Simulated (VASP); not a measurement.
Set up this calculation in VASP 6.6.1, as the native input.

| Property | Result |
| --- | --- |
| Task | single point |
| Functional | r2SCAN |
| Potentials or basis | VASP PAW PBE potentials, release 64 (Sc_sv) |
| Cutoff | 520 eV |
| k mesh | 22 × 22 × 22 |
| Occupations | gaussian, width 0.1 eV |
| Spin | no spin polarisation |
| Dipole correction | no |
| Further INCAR settings | ALGO = Normal; EDIFF = 1e-06; NBANDS = 12 |

Crystal: Sc.

```
CELL_PARAMETERS angstrom
-1.84604 1.84604 1.84015
1.84604 -1.84604 1.84015
1.84604 1.84604 -1.84015
ATOMIC_POSITIONS crystal
Sc 0.00000 0.00000 0.00000
```

This isn't the form of Sc at room conditions, which is hcp.

The input as run:

POSCAR

```
Sc
1.0
   -1.8460408211      1.8460408211      1.8401539290
    1.8460408211     -1.8460408211      1.8401539290
    1.8460408211      1.8460408211     -1.8401539290
Sc
1
Direct
    0.0000000000      0.0000000000      0.0000000000
```

INCAR.step1

```
  PREC = Accurate
  ENCUT = 520
  ISMEAR = 0
  SIGMA = 0.1
  LREAL = F
  LASPH = T
  NELM = 100
  NBANDS = 12
  GGA = PE
  ALGO = Normal
  EDIFF = 1E-4
  LWAVE = T
  LCHARG = F
```

INCAR.step2

```
  PREC = Accurate
  ENCUT = 520
  EDIFF = 1E-6
  ISMEAR = 0
  SIGMA = 0.1
  LREAL = F
  LASPH = T
  NELM = 100
  ALGO = Normal
  ISIF = 2
  LWAVE = F
  LCHARG = T
  METAGGA = R2SCAN
  LMIXTAU = T
  LELF = T
  LVHAR = T
  NBANDS = 12
  ISTART = 1
```

KPOINTS

```
regular mesh
0
Gamma
  22 22 22
```

Potentials or basis: VASP PAW PBE potentials, release 64 (Sc_sv).

Run with:

```bash
$ cat potpaw_PBE.64/Sc_sv/POTCAR > POTCAR
$ cp INCAR.step1 INCAR
$ mpirun -np 1 vasp_std > vasp.out
$ cp INCAR.step2 INCAR
$ mpirun -np 1 vasp_std > vasp.out
```

Results of the run:

```yaml
Pressure: 0.2 GPa
Band_gap_on_the_k_mesh: zero (an odd number of electrons rules out a gap without spin polarisation)
```

Caveat: the PAW data sets were made with another functional, which shifts forces and pressure a little.

Run time: 4.1 min on 1 thread of Intel(R) Xeon(R) 6975P-C (Granite Rapids) (shared host), peak memory 0.34 GiB.
